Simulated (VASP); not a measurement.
A run of VASP 6.6.1 is set up as follows.

INCAR

```
SYSTEM = HF
PREC = Accurate ; ENCUT = 520
EDIFF = 1E-6 ; ISMEAR = 0
SIGMA = 0.02 ; LREAL = .False.
LASPH = .True. ; NELM = 100
ALGO = Normal ; ISIF = 2
LWAVE = .False. ; LCHARG = .False.
GGA = PE ; NBANDS = 11
```

KPOINTS

```
regular mesh
0
Gamma
  10 10 6
  0 0 0
```

The input POSCAR:

```
HF
1.0
    2.2133317767      0.0000000000      0.0000000000
    0.0000000000      2.2133317767      0.0000000000
    0.0000000000      0.0000000000      3.9264138693
H F
1 1
Direct
    0.5000000000      0.5000000000      0.0000000000
    0.0000000000      0.0000000000      0.0000000000
```

Potentials or basis: VASP PAW PBE potentials, release 64 (H, F).

Command:

```console
$ cat potpaw_PBE.64/H/POTCAR potpaw_PBE.64/F/POTCAR > POTCAR
$ mpirun -np 1 vasp_std > vasp.out
```

Question: Estimate the pressure.

Answer: -0.4 GPa.

Question: Estimate the band gap on the k mesh.

Answer: 2.99 eV, indirect (least direct gap 3.85 eV).

A k mesh can miss the band edges. As with any semilocal functional, this PBE gap is likely too small.

Cost: the PBE single point behind this (2 atoms in its input) took 7.1 s (wall time) on one MPI rank of Intel Xeon Platinum 8488C (Sapphire Rapids). The host was shared with other jobs, which can slow a run.
